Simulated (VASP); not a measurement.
A run of VASP 6.6.1:

The input INCAR:

```
SYSTEM = HgPd
ALGO = Normal
EDIFF = 1E-6
ENCUT = 630
GGA = PS
GGA_COMPAT = .FALSE.
ISIF = 2
ISMEAR = -1
LASPH = .TRUE.
LCHARG = .FALSE.
LREAL = .FALSE.
LWAVE = .FALSE.
NBANDS = 26
NELM = 120
PREC = Accurate
SIGMA = 0.1
```

The input KPOINTS:

```
k-points
0
G
  7 7 5
  0 0 0
```

The input POSCAR:

```
HgPd
1.0
    3.0095772527     -0.0230414690      0.0386353922
   -0.0230414690      2.9478704416     -0.0077270784
    0.0472609681     -0.0094541903      3.6702424594
Hg Pd
1 1
Direct
    0.0063600000      0.0032300000      0.0019500000
    0.5017300000      0.5048700000      0.5096400000
```

Potentials or basis: VASP PAW PBE potentials, release 64 (Hg_sv_GW, Pd_sv_GW).

Run with:

```sh
$ cat potpaw_PBE.64/Hg_sv_GW/POTCAR potpaw_PBE.64/Pd_sv_GW/POTCAR > POTCAR
$ mpirun -np 1 vasp_std > vasp.out
```

Hardware: 1 thread of Intel(R) Xeon(R) 6975P-C (Granite Rapids), on a shared host.

Task: How long does it take, and how much memory?

Result: Wall time 66 s on 1 thread of Intel(R) Xeon(R) 6975P-C (Granite Rapids), with other jobs on the host, peak memory 0.31 GiB. Counts: scf iterations 13, k points 123.
